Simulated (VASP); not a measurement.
# Be (P6_3/mmc) in VASP: notebook

The runs below take Be through single point, relaxation of cell and atoms, with PBE.

Program: VASP 6.6.1. These are calculated values, not measurements. Logs are shortened: lines on timing, memory, paths and dates and some standing lists are left out, and cuts for length are marked.

**1. The cell of the first run**

The structure is hexagonal, space group P6_3/mmc (No. 194). Conventional cell: a = 1.974 Å, b = 1.974 Å, c = 3.146 Å, α = 90.00°, β = 90.00°, γ = 120.00°. Be (site symmetry -6m2) has 12 Be at 1.94 to 1.97 Å within 2.6 Å.

**2. Single point, PBE**

Input file INCAR:

```
  PREC = Accurate
  ENCUT = 520
  EDIFF = 1E-7
  ISMEAR = 0
  SIGMA = 0.1
  LREAL = F
  LASPH = T
  NELM = 100
  ALGO = Normal
  ISIF = 2
  LWAVE = F
  LCHARG = F
  GGA = PE
  NBANDS = 9
```

Input file KPOINTS:

```
regular mesh
0
Gamma
  12 12 6
```

Input file POSCAR:

```
Be
1.0
    1.9735924544      0.0000000000      0.0000000000
   -0.9867962272      1.7091812022      0.0000000000
    0.0000000000      0.0000000000      3.1459262728
Be
2
Direct
    0.3333333333      0.6666666667      0.2500000000
    0.6666666667      0.3333333333      0.7500000000
```

Potentials or basis: VASP PAW PBE potentials, release 64 (Be).

Run with:

```bash
$ cat potpaw_PBE.64/Be/POTCAR > POTCAR
$ mpirun -np 1 vasp_std > vasp.out
```

OUTCAR:

```text
PREC = Accurate
   ENCUT = 520
   EDIFF = 1E-7
   ISMEAR = 0
   LREAL = F
   LASPH = T
   NELM = 100
   ISIF = 2
   GGA = PE

 ion  position               nearest neighbor table
   1  0.333  0.667  0.250-   2 1.94   2 1.94   2 1.94   2 1.94   2 1.94   2 1.94
   2  0.667  0.333  0.750-   1 1.94   1 1.94   1 1.94   1 1.94   1 1.94   1 1.94

  LATTYP: Found a hexagonal cell.
 ALAT       =     1.9735924544
 C/A-ratio  =     1.5940100834

  Lattice vectors:

 A1 = (   1.9735924544,   0.0000000000,   0.0000000000)
 A2 = (  -0.9867962272,   1.7091812022,   0.0000000000)
 A3 = (   0.0000000000,   0.0000000000,   3.1459262728)

Analysis of symmetry for initial positions (statically):
=====================================================================
 Subroutine PRICEL returns:
 Original cell was already a primitive cell.

 Routine SETGRP: Setting up the symmetry group for a
 hexagonal supercell.

 Subroutine GETGRP returns: Found 24 space group operations
 (whereof 12 operations were pure point group operations)
 out of a pool of 24 trial point group operations.

The static configuration has the point symmetry D_3d.
 The point group associated with its full space group is D_6h.

Analysis of symmetry for dynamics (positions and initial velocities):
=====================================================================
 Subroutine PRICEL returns:
 Original cell was already a primitive cell.

 Routine SETGRP: Setting up the symmetry group for a
 hexagonal supercell.

 Subroutine GETGRP returns: Found 24 space group operations
 (whereof 12 operations were pure point group operations)
 out of a pool of 24 trial point group operations.

The dynamic configuration has the point symmetry D_3d.
 The point group associated with its full space group is D_6h.

 Subroutine INISYM returns: Found 24 space group operations
 (whereof 12 operations are pure point group operations),
 and found     1 'primitive' translations

----------------------------------------------------------------------------------------

                                     Primitive cell

  volume of cell :      10.6119

  direct lattice vectors                    reciprocal lattice vectors
     1.973592454  0.000000000  0.000000000     0.506690223  0.292537736  0.000000000
    -0.986796227  1.709181202  0.000000000     0.000000000  0.585075473  0.000000000
     0.000000000  0.000000000  3.145926273     0.000000000  0.000000000  0.317871404

  length of vectors
     1.973592454  1.973592454  3.145926273     0.585075473  0.585075473  0.317871404

  position of ions in fractional coordinates (direct lattice)
     0.333333333  0.666666667  0.250000000
     0.666666667  0.333333333  0.750000000

  ion indices of the primitive-cell ions
   primitive index   ion index
                 1           1
                 2           2

----------------------------------------------------------------------------------------

 KPOINTS: regular mesh

Automatic generation of k-mesh.
 Grid dimensions read from file:
 generate k-points for:   12   12    6

 Generating k-lattice:

  Cartesian coordinates                     Fractional coordinates (reciprocal lattice)
     0.042224185  0.024378145  0.000000000     0.083333333  0.000000000  0.000000000
     0.000000000  0.048756289  0.000000000     0.000000000  0.083333333  0.000000000
     0.000000000  0.000000000  0.052978567     0.000000000  0.000000000  0.166666667

  Length of vectors
     0.048756289  0.048756289  0.052978567

  Shift w.r.t. Gamma in fractional coordinates (k-lattice)
     0.000000000  0.000000000  0.000000000

 Subroutine IBZKPT returns following result:
 ===========================================

 Found     76 irreducible k-points:

 Following reciprocal coordinates:
            Coordinates               Weight
  0.000000  0.000000  0.000000      1.000000
  0.083333 -0.000000  0.000000      6.000000
  0.166667  0.000000  0.000000      6.000000
  0.250000  0.000000  0.000000      6.000000
  0.333333  0.000000  0.000000      6.000000
  0.416667  0.000000  0.000000      6.000000
[... 16 lines left out ...]
  0.250000  0.000000  0.166667     12.000000
  0.333333  0.000000  0.166667     12.000000
 [... further k-points ...]
   k-points           NKPTS =     76   k-points in BZ     NKDIM =     76   number of bands    NBANDS=      9
   number of dos      NEDOS =    301   number of ions     NIONS =      2
   total plane-waves  NPLWV =   6144
   dimension x,y,z NGX =    16 NGY =   16 NGZ =   24
   dimension x,y,z NGXF=    32 NGYF=   32 NGZF=   48
   ions per type =               2
   NGX,Y,Z   is equivalent  to a cutoff of  13.48, 13.48, 12.68 a.u.
   NGXF,Y,Z  is equivalent  to a cutoff of  26.96, 26.96, 25.37 a.u.
 SYSTEM =  unknown system
   PREC   = accura    normal or accurate (medium, high low for compatibility)
   ISTART =      0    job   : 0-new  1-cont  2-samecut
   ICHARG =      2    charge: 1-file 2-atom 10-const
   ISPIN  =      1    spin polarized calculation?
   LNONCOLLINEAR =      F non collinear calculations
   LSORBIT =      F    spin-orbit coupling
   LASPH  =      T    aspherical Exc in radial PAW
   ENCUT  =  520.0 eV  38.22 Ry    6.18 a.u.   3.67  3.67  5.85*2*pi/ulx,y,z
   NELM   =    100;   NELMIN=  2; NELMDL= -5     # of ELM steps
   EDIFF  = 0.1E-06   stopping-criterion for ELM
   LREAL  =      F    real-space projection
   EDIFFG = 0.1E-05   stopping-criterion for IOM
   NSW    =      0    number of steps for IOM
   IBRION =     -1    ionic relax: 0-MD 1-quasi-New 2-CG
   NFREE  =      0    steps in history (QN), initial steepest desc. (CG)
   ISIF   =      2    stress and relaxation
   ISYM   =      2    0-nonsym 1-usesym 2-fastsym
   POTIM  = 0.5000    time-step for ionic-motion
   TEBEG  =    0.0;   TEEND  =   0.0 temperature during run
   PSTRESS=    0.0 pullay stress
   NELECT =       4.0000    total number of electrons
   NUPDOWN=      -1.0000    fix difference up-down
   EMIN   =  10.00;   EMAX   =-10.00  energy-range for DOS
   EFERMI =   0.00;   METHOD = LEGACY
   ISMEAR =     0;   SIGMA  =   0.10  broadening in eV -4-tet -1-fermi 0-gaus
   EFERMI_NEDOS =   21; number of points for ismear=-14 and -15
   IALGO  =     38    algorithm
   IMIX   =      4    mixing-type and parameters
     AMIX     =   0.40;   BMIX     =  1.00
     AMIX_MAG =   1.60;   BMIX_MAG =  1.00
  volume/ion in A,a.u.               =       5.31        35.81
  Fermi-wavevector in a.u.,A,eV,Ry     =   1.182579  2.234750 19.027650  1.398493
  Thomas-Fermi vector in A             =   2.318830
   LORBIT       =      0    0 simple, 1 ext, 2 COOP (PROOUT), +10 PAW based schemes
   GGA     = PE    functional components
   LHFCALC =     F    Hartree Fock is set to
   AEXX    =    0.0000 exact exchange contribution
   IVDW    =     0    specifies the selected vdW correction
   LEPSILON=     F    determine dielectric tensor
   LRPA    =     F    only Hartree local field effects (RPA)
 non-spin polarized calculation
 Gauss-broadening in eV      SIGMA  =   0.10
  energy-cutoff  :      520.00
  volume of cell :       10.61
 maximum number of plane-waves:       300
 NGX is ok and might be reduce to    16
   NGX =  7   NGY =  7   NGZ = 11

 number of electron       4.0000000 magnetization

 Free energy of the ion-electron system (eV)
  ---------------------------------------------------
  ext. energy  EPLUGINS =         0.00000000
  ---------------------------------------------------
  free energy    TOTEN  =        -6.37978543 eV

  energy without entropy =       -6.37894400  energy(sigma->0) =       -6.37936472

 E-fermi :  11.0492     XC(G=0): -11.9968

 val. band max:       10.9533513373   @ k =   0.3333   0.3333   0.5000
 cond. band min:      11.0740235506   @ k =   0.2500   0.1667   0.0000
 fundamental gap:      0.1206722133
 Fermi energy:        11.0491510582

 k-point     1 :       0.0000    0.0000    0.0000
  band No.  band energies     occupation
      1      -2.7801      2.00000
      2       4.5424      2.00000
      3      13.3722      0.00000
      4      32.8921      0.00000
      5      32.8921      0.00000
      6      36.5413      0.00000
      7      36.5413      0.00000
      8      39.1214      0.00000
      9      45.6641      0.00000

 k-point     2 :       0.0833   -0.0000    0.0000
  band No.  band energies     occupation
      1      -2.5573      2.00000
      2       4.8900      2.00000
      3      13.3381      0.00000
      4      30.7487      0.00000
      5      31.2561      0.00000
      6      36.7285      0.00000
      7      37.4045      0.00000
      8      38.6306      0.00000
      9      42.8233      0.00000

 k-point     3 :       0.1667    0.0000    0.0000
  band No.  band energies     occupation
      1      -1.8855      2.00000
      2       5.9308      2.00000
      3      13.1958      0.00000
      4      26.5517      0.00000
      5      28.7619      0.00000
      6      36.4096      0.00000
      7      36.6427      0.00000
      8      37.3328      0.00000
      9      38.6215      0.00000

 k-point     4 :       0.2500    0.0000    0.0000
  band No.  band energies     occupation
      1      -0.7588      2.00000
      2       7.6579      2.00000
      3      12.7094      0.00000
      4      22.6814      0.00000
      5      26.6001      0.00000
      6      31.9159      0.00000
      7      32.9201      0.00000
      8      36.1879      0.00000
      9      38.2851      0.00000

 k-point     5 :       0.3333    0.0000    0.0000
  band No.  band energies     occupation
      1       0.8151      2.00000
      2      10.0513      2.00000
      3      11.3069      0.00027
      4      20.4724      0.00000
      5      24.9939      0.00000
      6      26.7310      0.00000
      7      28.9432      0.00000
      8      35.0024      0.00000
      9      38.8368      0.00000

 k-point     6 :       0.4167    0.0000    0.0000
  band No.  band energies     occupation
      1       2.7430      2.00000
      2       8.9744      2.00000
      3      13.0277      0.00000
      4      20.2041      0.00000
      5      21.9103      0.00000
      6      24.0131      0.00000
      7      25.8538      0.00000
      8      34.2011      0.00000
      9      39.2898      0.00000
[... 169 lines left out ...]
 k-point    21 :       0.0833   -0.0000    0.1667
  band No.  band energies     occupation
      1      -2.2922      2.00000
      2       3.7145      2.00000
      3      15.2595      0.00000
      4      31.0305      0.00000
      5      31.5922      0.00000
      6      35.6826      0.00000
      7      36.9782      0.00000
      8      37.1115      0.00000
      9      42.3262      0.00000

 k-point    22 :       0.1667    0.0000    0.1667
  band No.  band energies     occupation
      1      -1.6170      2.00000
      2       4.6065      2.00000
      3      15.2424      0.00000
      4      26.7998      0.00000
      5      29.1285      0.00000
      6      34.3126      0.00000
      7      35.7032      0.00000
      8      36.3114      0.00000
      9      39.5573      0.00000

 k-point    23 :       0.2500    0.0000    0.1667
  band No.  band energies     occupation
      1      -0.4873      2.00000
      2       6.0187      2.00000
      3      14.9459      0.00000
      4      22.9666      0.00000
      5      26.9798      0.00000
      6      29.4027      0.00000
      7      34.7877      0.00000
      8      34.8588      0.00000
      9      37.9803      0.00000

 k-point    24 :       0.3333    0.0000    0.1667
  band No.  band energies     occupation
      1       1.0837      2.00000
      2       7.6601      2.00000
      3      13.8394      0.00000
      4      20.8974      0.00000
      5      24.8949      0.00000
      6      25.3797      0.00000
      7      31.4243      0.00000
      8      33.5414      0.00000
      9      38.0081      0.00000

 [... further k-points ...]

------------------------ aborting loop because EDIFF is reached ----------------------------------------

  FORCE on cell =-STRESS in cart. coord.  units (eV):
  Direction    XX          YY          ZZ          XY          YZ          ZX
  --------------------------------------------------------------------------------------
  -------------------------------------------------------------------------------------
  Total        6.2818372      6.2818372      6.3487951      0.0000000     -0.0000000      0.0000000
  in kB      948.4253125    948.4253125    958.5345407      0.0000000     -0.0000000      0.0000000
  external PRESSURE =     951.7950552 kB  Pullay stress =       0.0000000 kB

 VOLUME and BASIS-vectors are now :
 -----------------------------------------------------------------------------
  energy-cutoff  :      520.00
  volume of cell :       10.61
      direct lattice vectors                 reciprocal lattice vectors
     1.973592454  0.000000000  0.000000000     0.506690223  0.292537736  0.000000000
    -0.986796227  1.709181202  0.000000000     0.000000000  0.585075473  0.000000000
     0.000000000  0.000000000  3.145926273     0.000000000  0.000000000  0.317871404

 POSITION                                       TOTAL-FORCE (eV/Angst)
 -----------------------------------------------------------------------------------
     -0.00000      1.13945      0.78648         0.000000      0.000000      0.000000
      0.98680      0.56973      2.35944        -0.000000      0.000000      0.000000
 -----------------------------------------------------------------------------------
    total drift:                                0.000000     -0.000000      0.000000

  FREE ENERGIE OF THE ION-ELECTRON SYSTEM (eV)
  ---------------------------------------------------
  free  energy   TOTEN  =        -6.3797854291 eV

  energy  without entropy=       -6.3789440040  energy(sigma->0) =       -6.37936472
```

Run time: 3.4 s. Hardware: 1 thread of Intel Xeon Platinum 8488C (Sapphire Rapids), shared host; peak memory 0.11 GiB.

What came out:

```
Free energy            : -6.3798 eV
Pressure               : 95.2 GPa
Band gap on the k mesh : zero (band 2 reaches 11.73 eV, above the bottom of band 3 at 9.37 eV)
```

Stress tensor (GPa, compression positive):
```
94.84  0.00  0.00
 0.00 94.84  0.00
 0.00  0.00 95.85
```

Levels at points of the mesh, in eV from the Fermi level:
```csv
k point,band 1,band 2,band 3,band 4,band 5
"(0.00, 0.00, 0.00)",-13.83,-6.51,2.32,21.84,21.84
"(0.50, 0.00, 0.00)",-6.90,-3.73,4.44,7.77,9.53
"(0.00, 0.00, 0.50)",-11.45,-11.45,13.80,13.80,24.09
"(0.50, 0.00, 0.50)",-5.23,-5.23,2.88,2.88,16.07
```

**3. Single point, PBE**

This run uses another cell than the first one, of 6.89 Å³/atom, 1.299 times its volume.

Input file INCAR:

```
SYSTEM = Be
ALGO = Fast
EDIFF = 1E-7
ENCUT = 520
GGA = PE
ISIF = 2
ISMEAR = 0
LASPH = .True.
LCHARG = .False.
LREAL = .False.
LWAVE = .False.
NBANDS = 9
NELM = 100
PREC = Accurate
SIGMA = 0.1
```

Input file KPOINTS:

```
k-points
0
Gamma
  12 12 6
  0 0 0
```

Input file POSCAR:

```
Be
1.0
    2.1582560695      0.0000000000      0.0000000000
   -1.0791280348      1.8691045841      0.0000000000
    0.0000000000      0.0000000000      3.4161039472
Be
2
Direct
    0.3333333333      0.6666666667      0.2500000000
    0.6666666667      0.3333333333      0.7500000000
```

Potentials or basis: VASP PAW PBE potentials, release 64 (Be).

Run with:

```bash
$ cat potpaw_PBE.64/Be/POTCAR > POTCAR
$ mpirun -np 1 vasp_std > vasp.out
```

Wall time 5 s (1 thread of Intel Xeon Platinum 8488C (Sapphire Rapids), shared host); peak memory 0.12 GiB.

It converged, with:

- Free energy: -7.4138 eV
- Pressure: 21.4 GPa
- Band gap on the k mesh: zero (band 2 reaches 9.06 eV, above the bottom of band 3 at 7.01 eV)

Levels at points of the mesh, in eV from the Fermi level:
```csv
k point,band 1,band 2,band 3,band 4,band 5
"(0.00, 0.00, 0.00)",-12.49,-5.39,1.14,17.55,17.55
"(0.50, 0.00, 0.00)",-5.90,-3.62,3.60,6.61,7.29
"(0.00, 0.00, 0.50)",-10.24,-10.24,11.36,11.36,19.38
"(0.50, 0.00, 0.50)",-4.42,-4.42,1.67,1.67,13.01
```

[end of part 1 of 2]
